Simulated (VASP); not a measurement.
Set up this calculation in VASP 6.6.1, as the native input.

```yaml
Task: single point
Functional: PBE
Potentials_or_basis: VASP PAW PBE potentials, release 64 (B, As_d)
Cutoff: 560 eV
k_mesh: 10 × 10 × 10
Occupations: fermi-dirac, width 0.02 eV
Spin: no spin polarisation
Dipole_correction: no
Further_INCAR_settings: ALGO = Normal; EDIFF = 1e-06; NBANDS = 16
```

The structure of BAs lies in POSCAR:

```
BAs
1.0
    0.0584434452      2.3785550211      2.3785550211
    2.3785550211      0.0584434452      2.3785550211
    2.3785550211      2.3785550211      0.0584434452
B As
1 1
Direct
    0.0011311445      0.0011311445      0.0011311445
    0.2488688555      0.2488688555      0.2488688555
```

This cell differs from its parent crystal: epitaxial 111 strain -3.0%.

The input as run:

INCAR

```
SYSTEM = BAs
ALGO = Normal
EDIFF = 1E-6
ENCUT = 560
GGA = PE
GGA_COMPAT = .False.
ISIF = 2
ISMEAR = -1
LASPH = .True.
LCHARG = .False.
LREAL = .False.
LWAVE = .False.
NBANDS = 16
NELM = 120
PREC = Accurate
SIGMA = 0.02
```

KPOINTS

```
k-points
0
Gamma
  10 10 10
  0 0 0
```

Potentials or basis: VASP PAW PBE potentials, release 64 (B, As_d).

Command:

```sh
$ cat potpaw_PBE.64/B/POTCAR potpaw_PBE.64/As_d/POTCAR > POTCAR
$ mpirun -np 1 vasp_std > vasp.out
```

Results of the run:

* Pressure: 10.5 GPa
* Largest force: 0.030 eV/Å
* Band gap on the k mesh: 0.96 eV (least direct gap 2.72 eV)

Caveat: the cell differs from its parent crystal (epitaxial 111 strain -3.0%); the cell stands under pressure.

Run time: 26 s on 1 thread of Intel(R) Xeon(R) 6975P-C (Granite Rapids), with other jobs on the host, peak memory 0.19 GiB.
